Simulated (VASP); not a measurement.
# Ti2C5 (P4/mmm) in VASP: single point with PBE

Aim: the single point of Ti2C5 with PBE.

Program: VASP 6.6.1. These are calculated values, not measurements. Logs are shortened: lines on timing, memory, paths and dates and some standing lists are left out, and cuts for length are marked.

**1. The cell of the first run**

It takes space group P4/mmm (No. 123, tetragonal). Conventional cell: a = 3.211 Å, b = 3.211 Å, c = 6.719 Å, α = 90.00°, β = 90.00°, γ = 90.00°. Within 2.7 Å of Ti (site symmetry 4/mmm) lie 10 C at 2.04 to 2.37 Å. Within 3.0 Å of Ti (site symmetry 4/mmm) lie 14 C at 2.27 to 2.69 Å. C (site symmetry 4mm) has 1 C at 1.34 Å within 1.8 Å. Within 1.8 Å of C (site symmetry 4/mmm) lie 2 C at 1.32 Å. C (site symmetry 4mm) has 1 C at 1.32 Å within 1.8 Å.

**2. Single point, PBE**

The input, INCAR:

```
ALGO = Normal ; EDIFF = 1E-6
ENCUT = 600 ; GGA = PE
GGA_COMPAT = F ; ISIF = 2
ISMEAR = 0 ; LASPH = T
LCHARG = F ; LREAL = F
LWAVE = F ; NBANDS = 31
NELM = 120 ; PREC = Accurate
SIGMA = 0.2
```

The input, KPOINTS:

```
k-points
0
Gamma
  5 5 3
```

The input, POSCAR:

```
Ti2C5
1.0
    3.2109115571      0.0000000000      0.0000000000
    0.0000000000      3.2109115571      0.0000000000
    0.0000000000      0.0000000000      6.7190401272
Ti C
2 5
Direct
    0.5000000000      0.5000000000      0.5000000000
    0.0000000000      0.0000000000      0.0000000000
    0.0000000000      0.0000000000      0.5998195017
    0.0000000000      0.0000000000      0.4001804983
    0.5000000000      0.5000000000      0.0000000000
    0.5000000000      0.5000000000      0.1963794651
    0.5000000000      0.5000000000      0.8036205349
```

Potentials or basis: VASP PAW PBE potentials, release 64 (Ti_sv, C).

Run with:

```console
cat potpaw_PBE.64/Ti_sv/POTCAR potpaw_PBE.64/C/POTCAR > POTCAR
mpirun -np 1 vasp_std > vasp.out
```

OUTCAR:

```text
EDIFF = 1E-6
   ENCUT = 600
   GGA = PE
   ISIF = 2
   ISMEAR = 0
   LASPH = T
   LREAL = F
   NELM = 120
   PREC = Accurate

 ion  position               nearest neighbor table
   1  0.500  0.500  0.500-   6 2.04   7 2.04   3 2.37   4 2.37   3 2.37   4 2.37   3 2.37   4 2.37
                             3 2.37   4 2.37
   2  0.000  0.000  0.000-   5 2.27   5 2.27   5 2.27   5 2.27
   3  0.000  0.000  0.600-   4 1.34   1 2.37   1 2.37   1 2.37   1 2.37
   4  0.000  0.000  0.400-   3 1.34   1 2.37   1 2.37   1 2.37   1 2.37
   5  0.500  0.500  0.000-   6 1.32   7 1.32   2 2.27   2 2.27   2 2.27   2 2.27
   6  0.500  0.500  0.196-   5 1.32   1 2.04
   7  0.500  0.500  0.804-   5 1.32   1 2.04

  LATTYP: Found a simple tetragonal cell.
 ALAT       =     3.2109115571
 C/A-ratio  =     2.0925646838

  Lattice vectors:

 A1 = (   3.2109115571,   0.0000000000,   0.0000000000)
 A2 = (   0.0000000000,   3.2109115571,   0.0000000000)
 A3 = (   0.0000000000,   0.0000000000,   6.7190401272)

Analysis of symmetry for initial positions (statically):
=====================================================================
 Subroutine PRICEL returns:
 Original cell was already a primitive cell.

 Routine SETGRP: Setting up the symmetry group for a
 simple tetragonal supercell.

 Subroutine GETGRP returns: Found 16 space group operations
 (whereof 16 operations were pure point group operations)
 out of a pool of 16 trial point group operations.

The static configuration has the point symmetry D_4h.

Analysis of symmetry for dynamics (positions and initial velocities):
=====================================================================
 Subroutine PRICEL returns:
 Original cell was already a primitive cell.

 Routine SETGRP: Setting up the symmetry group for a
 simple tetragonal supercell.

 Subroutine GETGRP returns: Found 16 space group operations
 (whereof 16 operations were pure point group operations)
 out of a pool of 16 trial point group operations.

The dynamic configuration has the point symmetry D_4h.

 Subroutine INISYM returns: Found 16 space group operations
 (whereof 16 operations are pure point group operations),
 and found     1 'primitive' translations

----------------------------------------------------------------------------------------

                                     Primitive cell

  volume of cell :      69.2730

  direct lattice vectors                    reciprocal lattice vectors
     3.210911557  0.000000000  0.000000000     0.311438039  0.000000000  0.000000000
     0.000000000  3.210911557  0.000000000     0.000000000  0.311438039  0.000000000
     0.000000000  0.000000000  6.719040127     0.000000000  0.000000000  0.148830783

  length of vectors
     3.210911557  3.210911557  6.719040127     0.311438039  0.311438039  0.148830783

  position of ions in fractional coordinates (direct lattice)
     0.500000000  0.500000000  0.500000000
     0.000000000  0.000000000  0.000000000
     0.000000000  0.000000000  0.599819502
     0.000000000  0.000000000  0.400180498
     0.500000000  0.500000000  0.000000000
     0.500000000  0.500000000  0.196379465
     0.500000000  0.500000000  0.803620535

  ion indices of the primitive-cell ions
   primitive index   ion index
                 1           1
                 2           2
                 3           3
                 4           4
                 5           5
                 6           6
                 7           7

----------------------------------------------------------------------------------------

 KPOINTS: k-points

Automatic generation of k-mesh.
 Grid dimensions read from file:
 generate k-points for:    5    5    3

 Generating k-lattice:

  Cartesian coordinates                     Fractional coordinates (reciprocal lattice)
     0.062287608  0.000000000  0.000000000     0.200000000  0.000000000  0.000000000
     0.000000000  0.062287608  0.000000000     0.000000000  0.200000000  0.000000000
     0.000000000  0.000000000  0.049610261     0.000000000  0.000000000  0.333333333

  Length of vectors
     0.062287608  0.062287608  0.049610261

  Shift w.r.t. Gamma in fractional coordinates (k-lattice)
     0.000000000  0.000000000  0.000000000

 Subroutine IBZKPT returns following result:
 ===========================================

 Found     12 irreducible k-points:

 Following reciprocal coordinates:
            Coordinates               Weight
  0.000000  0.000000  0.000000      1.000000
  0.200000  0.000000  0.000000      4.000000
  0.400000  0.000000  0.000000      4.000000
  0.200000  0.200000  0.000000      4.000000
  0.400000  0.200000  0.000000      8.000000
  0.400000  0.400000  0.000000      4.000000
  0.000000  0.000000  0.333333      2.000000
  0.200000  0.000000  0.333333      8.000000
  0.400000  0.000000  0.333333      8.000000
  0.200000  0.200000  0.333333      8.000000
  0.400000  0.200000  0.333333     16.000000
  0.400000  0.400000  0.333333      8.000000
   k-points           NKPTS =     12   k-points in BZ     NKDIM =     12   number of bands    NBANDS=     31
   number of dos      NEDOS =    301   number of ions     NIONS =      7
   total plane-waves  NPLWV =  42336
   dimension x,y,z NGX =    28 NGY =   28 NGZ =   54
   dimension x,y,z NGXF=    56 NGYF=   56 NGZF=  108
   ions per type =               2   5
   NGX,Y,Z   is equivalent  to a cutoff of  14.50, 14.50, 13.36 a.u.
   NGXF,Y,Z  is equivalent  to a cutoff of  28.99, 28.99, 26.72 a.u.
 SYSTEM =  unknown system
   PREC   = accura    normal or accurate (medium, high low for compatibility)
   ISTART =      0    job   : 0-new  1-cont  2-samecut
   ICHARG =      2    charge: 1-file 2-atom 10-const
   ISPIN  =      1    spin polarized calculation?
   LNONCOLLINEAR =      F non collinear calculations
   LSORBIT =      F    spin-orbit coupling
   LASPH  =      T    aspherical Exc in radial PAW
   ENCUT  =  600.0 eV  44.10 Ry    6.64 a.u.   6.41  6.41 13.42*2*pi/ulx,y,z
   NELM   =    120;   NELMIN=  2; NELMDL= -5     # of ELM steps
   EDIFF  = 0.1E-05   stopping-criterion for ELM
   LREAL  =      F    real-space projection
[... 7 lines left out ...]
   TEBEG  =    0.0;   TEEND  =   0.0 temperature during run
   PSTRESS=    0.0 pullay stress
   NELECT =      44.0000    total number of electrons
   NUPDOWN=      -1.0000    fix difference up-down
   EMIN   =  10.00;   EMAX   =-10.00  energy-range for DOS
   EFERMI =   0.00;   METHOD = LEGACY
   ISMEAR =     0;   SIGMA  =   0.20  broadening in eV -4-tet -1-fermi 0-gaus
   EFERMI_NEDOS =   21; number of points for ismear=-14 and -15
   IALGO  =     38    algorithm
   IMIX   =      4    mixing-type and parameters
     AMIX     =   0.40;   BMIX     =  1.00
     AMIX_MAG =   1.60;   BMIX_MAG =  1.00
  volume/ion in A,a.u.               =       9.90        66.78
  Fermi-wavevector in a.u.,A,eV,Ry     =   1.407249  2.659316 26.944311  1.980351
  Thomas-Fermi vector in A             =   2.529528
   LORBIT       =      0    0 simple, 1 ext, 2 COOP (PROOUT), +10 PAW based schemes
   GGA     = PE    functional components
   LHFCALC =     F    Hartree Fock is set to
   AEXX    =    0.0000 exact exchange contribution
   IVDW    =     0    specifies the selected vdW correction
   LEPSILON=     F    determine dielectric tensor
   LRPA    =     F    only Hartree local field effects (RPA)
 non-spin polarized calculation
 Gauss-broadening in eV      SIGMA  =   0.20
  energy-cutoff  :      600.00
  volume of cell :       69.27
 maximum number of plane-waves:      2347
 NGX is ok and might be reduce to    28
   NGX = 13   NGY = 13   NGZ = 27

 number of electron      43.9999999 magnetization

 Free energy of the ion-electron system (eV)
  ---------------------------------------------------
  ext. energy  EPLUGINS =         0.00000000
  ---------------------------------------------------
  free energy    TOTEN  =       -56.87485685 eV

  energy without entropy =      -56.82001320  energy(sigma->0) =      -56.84743503

 E-fermi :   8.0051     XC(G=0): -11.8596

 val. band max:        7.9349491023   @ k =   0.2000   0.0000   0.3333
 cond. band min:       8.0777713662   @ k =   0.2000   0.2000   0.3333
 fundamental gap:      0.1428222639
 Fermi energy:         8.0051393771

 k-point     1 :       0.0000    0.0000    0.0000
  band No.  band energies     occupation
      1     -50.0744      2.00000
      2     -49.3132      2.00000
      3     -26.3140      2.00000
      4     -26.3140      2.00000
      5     -26.2581      2.00000
      6     -25.6194      2.00000
[... 23 lines left out ...]
     30      11.2464      0.00000
     31      11.2464      0.00000

 k-point     2 :       0.2000    0.0000    0.0000
  band No.  band energies     occupation
      1     -50.0697      2.00000
      2     -49.3084      2.00000
      3     -26.3762      2.00000
      4     -26.3058      2.00000
      5     -26.2516      2.00000
      6     -25.6806      2.00000
[... 23 lines left out ...]
     30      10.8983      0.00000
     31      11.8275      0.00000

 k-point     3 :       0.4000    0.0000    0.0000
  band No.  band energies     occupation
      1     -50.0620      2.00000
      2     -49.3008      2.00000
      3     -26.4754      2.00000
      4     -26.2926      2.00000
      5     -26.2410      2.00000
      6     -25.7784      2.00000
[... 23 lines left out ...]
     30      11.4190      0.00000
     31      12.0875      0.00000

 k-point     4 :       0.2000    0.2000    0.0000
  band No.  band energies     occupation
      1     -50.0650      2.00000
      2     -49.3038      2.00000
      3     -26.3703      2.00000
      4     -26.3619      2.00000
      5     -26.2455      2.00000
      6     -25.6754      2.00000
[... 23 lines left out ...]
     30      11.2607      0.00000
     31      11.6881      0.00000

 k-point     5 :       0.4000    0.2000    0.0000
  band No.  band energies     occupation
      1     -50.0573      2.00000
      2     -49.2962      2.00000
      3     -26.4623      2.00000
      4     -26.3496      2.00000
      5     -26.2357      2.00000
      6     -25.7654      2.00000
[... 23 lines left out ...]
     30      11.0850      0.00000
     31      12.0932      0.00000

 k-point     6 :       0.4000    0.4000    0.0000
  band No.  band energies     occupation
      1     -50.0498      2.00000
      2     -49.2887      2.00000
      3     -26.4426      2.00000
      4     -26.4395      2.00000
      5     -26.2269      2.00000
      6     -25.7458      2.00000
[... 23 lines left out ...]
     30      11.3551      0.00000
     31      11.6293      0.00000

 k-point     7 :       0.0000    0.0000    0.3333
  band No.  band energies     occupation
      1     -50.0744      2.00000
      2     -49.3132      2.00000
      3     -26.3140      2.00000
      4     -26.3140      2.00000
      5     -26.2577      2.00000
      6     -25.6194      2.00000
[... 23 lines left out ...]
     30      10.6852      0.00000
     31      11.3878      0.00000

 k-point     8 :       0.2000    0.0000    0.3333
  band No.  band energies     occupation
      1     -50.0697      2.00000
      2     -49.3084      2.00000
      3     -26.3762      2.00000
      4     -26.3058      2.00000
      5     -26.2514      2.00000
      6     -25.6806      2.00000
[... 23 lines left out ...]
     30      10.6108      0.00000
     31      12.2212      0.00000

 k-point     9 :       0.4000    0.0000    0.3333
  band No.  band energies     occupation
      1     -50.0620      2.00000
      2     -49.3008      2.00000
      3     -26.4754      2.00000
      4     -26.2926      2.00000
      5     -26.2412      2.00000
      6     -25.7782      2.00000
[... 23 lines left out ...]
     30      11.3131      0.00000
     31      11.9193      0.00000

 k-point    10 :       0.2000    0.2000    0.3333
  band No.  band energies     occupation
      1     -50.0650      2.00000
      2     -49.3038      2.00000
      3     -26.3703      2.00000
      4     -26.3619      2.00000
      5     -26.2454      2.00000
      6     -25.6753      2.00000
[... 23 lines left out ...]
     30      10.7219      0.00000
     31      11.5952      0.00000

 k-point    11 :       0.4000    0.2000    0.3333
  band No.  band energies     occupation
      1     -50.0573      2.00000
      2     -49.2961      2.00000
      3     -26.4624      2.00000
      4     -26.3496      2.00000
      5     -26.2357      2.00000
      6     -25.7653      2.00000
[... 23 lines left out ...]
     30      11.2108      0.00000
     31      11.9605      0.00000

 k-point    12 :       0.4000    0.4000    0.3333
  band No.  band energies     occupation
      1     -50.0498      2.00000
      2     -49.2887      2.00000
      3     -26.4426      2.00000
      4     -26.4394      2.00000
      5     -26.2270      2.00000
      6     -25.7458      2.00000
[... 23 lines left out ...]
     30      10.8401      0.00000
     31      11.9386      0.00000

------------------------ aborting loop because EDIFF is reached ----------------------------------------

  FORCE on cell =-STRESS in cart. coord.  units (eV):
  Direction    XX          YY          ZZ          XY          YZ          ZX
  --------------------------------------------------------------------------------------
  -------------------------------------------------------------------------------------
  Total       -0.1458620     -0.1458620      0.0739910      0.0000000      0.0000000     -0.0000000
  in kB       -3.3735625     -3.3735625      1.7112981      0.0000000      0.0000000     -0.0000000
  external PRESSURE =      -1.6786090 kB  Pullay stress =       0.0000000 kB

 VOLUME and BASIS-vectors are now :
 -----------------------------------------------------------------------------
  energy-cutoff  :      600.00
  volume of cell :       69.27
      direct lattice vectors                 reciprocal lattice vectors
     3.210911557  0.000000000  0.000000000     0.311438039  0.000000000  0.000000000
     0.000000000  3.210911557  0.000000000     0.000000000  0.311438039  0.000000000
     0.000000000  0.000000000  6.719040127     0.000000000  0.000000000  0.148830783

 POSITION                                       TOTAL-FORCE (eV/Angst)
 -----------------------------------------------------------------------------------
      1.60546      1.60546      3.35952        -0.000000     -0.000000      0.000000
      0.00000      0.00000      0.00000        -0.000000     -0.000000      0.000000
      0.00000      0.00000      4.03021        -0.000000     -0.000000      0.099025
      0.00000      0.00000      2.68883         0.000000     -0.000000     -0.099025
      1.60546      1.60546      0.00000        -0.000000     -0.000000      0.000000
      1.60546      1.60546      1.31948        -0.000000      0.000000      0.071835
      1.60546      1.60546      5.39956        -0.000000     -0.000000     -0.071835
 -----------------------------------------------------------------------------------
    total drift:                                0.000000      0.000000      0.000000

  FREE ENERGIE OF THE ION-ELECTRON SYSTEM (eV)
  ---------------------------------------------------
  free  energy   TOTEN  =       -56.8748568511 eV

  energy  without entropy=      -56.8200131997  energy(sigma->0) =      -56.84743503
```

Wall time 35 s (1 thread of AMD EPYC 7R13 (Zen 3), shared host); peak memory 0.17 GiB.

Results:

| Item | Value |
| --- | --- |
| Free energy | -56.8749 eV |
| Pressure | -0.2 GPa |
| Largest force | 0.099 eV/Å |
| Band gap on the k mesh | zero (bands 22 and 23 overlap by 1.94 eV) |

Forces on the atoms (eV/Å):
```
Ti   0.000  0.000  0.000
Ti   0.000  0.000  0.000
C    0.000  0.000  0.099
C    0.000  0.000 -0.099
C    0.000  0.000  0.000
C    0.000  0.000  0.072
C    0.000  0.000 -0.072
```

Stress tensor (GPa, compression positive):
```
-0.34  0.00  0.00
 0.00 -0.34  0.00
 0.00  0.00  0.17
```

Caveat: the k points lie up to 0.39 Å⁻¹ apart, too coarse for converged energies and pressures of a metal.

The gap in the log of VASP goes by the Fermi energy; the results here count the filled bands.